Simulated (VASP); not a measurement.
TiRe, 2 atoms in the cell. It takes space group Pm-3m (No. 221, cubic). The conventional cell has a = 3.118 Å, b = 3.118 Å, c = 3.118 Å, α = 90.00°, β = 90.00°, γ = 90.00°. Ti (site symmetry m-3m) has 8 Re at 2.70 Å and 6 Ti at 3.12 Å within 3.6 Å. Re (site symmetry m-3m) has 8 Ti at 2.70 Å and 6 Re at 3.12 Å within 3.6 Å. 

- Program: VASP 6.6.1
- Task: single point
- Functional: LDA
- Potentials or basis: VASP PAW LDA potentials, release 64 (Ti_sv, Re)
- Cutoff: 600 eV
- k mesh: 4 × 4 × 4
- Occupations: fermi-dirac, width 0.05 eV
- Spin: no spin polarisation
- Dipole correction: no
- Further INCAR settings: ALGO = Normal; EDIFF = 1e-06; NBANDS = 16

Potentials or basis: VASP PAW LDA potentials, release 64 (Ti_sv, Re).

Launch:

```bash
$ cat potpaw_LDA.64/Ti_sv/POTCAR potpaw_LDA.64/Re/POTCAR > POTCAR
$ mpirun -np 1 vasp_std > vasp.out
```

Hardware: 1 thread of Intel(R) Xeon(R) Processor (Emerald Rapids) (shared host).

Task: Estimate the wall time of this run.

Result: Wall time 4.9 s on 1 thread of Intel(R) Xeon(R) Processor (Emerald Rapids) (shared host), peak memory 0.14 GiB. Counts: scf iterations 13, k points 10.
